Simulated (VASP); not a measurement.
The system is MnS.

```
Mn S
1.0
     0.00000    2.65431   -2.65431
     0.00000    2.65431    2.65431
     5.30862    0.00000    0.00000
Mn S
2 2
Cartesian
  0.0000 0.0000 0.0000
  2.6543 2.6543 0.0000
  2.6543 2.6543 2.6543
  5.3086 5.3086 2.6543
```

Base run:

| Item | Value |
| --- | --- |
| Program | VASP 6.6.1 |
| Functional | PBE |
| Potentials or basis | VASP PAW PBE potentials, release 64 (Mn_pv, S) |
| Cutoff | 520 eV |
| k mesh | 4 × 4 × 3 |
| Occupations | gaussian, width 0.05 eV |
| Spin | collinear spin, antiferromagnetic start |
| Starting moments | [5.0, -5.0, 0.0, 0.0] μB |
| Hubbard terms | Mn d U = 3.9 eV |

Its results: band gap on the k mesh 1.14 eV; pressure -1.0 GPa; net moment 0.00 μB per cell; site moments Mn +4.59, -4.59; S -0.03, +0.03 μB.

Question: The run is repeated on the same cell with these changes: k mesh from 4 × 4 × 3 to 6 × 6 × 4. What comes out?

Answer: Band gap on the k mesh 1.04 eV; pressure -1.1 GPa; net moment 0.00 μB per cell; site moments Mn +4.59, -4.59; S -0.02, +0.02 μB.

Caveats: the antiferromagnetic order is the one typed at the start, and another may lie lower.

A k mesh can miss the band edges.

Run times: of two timed runs behind this (PBE+U single point; inputs of 4 atoms), the shorter needed 24 s of wall time and the longer 47 s, on one MPI rank of Intel Xeon 6975P-C (Granite Rapids). Launch command: `mpirun -np 1 vasp_std > vasp.out`. The hosts were shared with other jobs, which can slow a run.
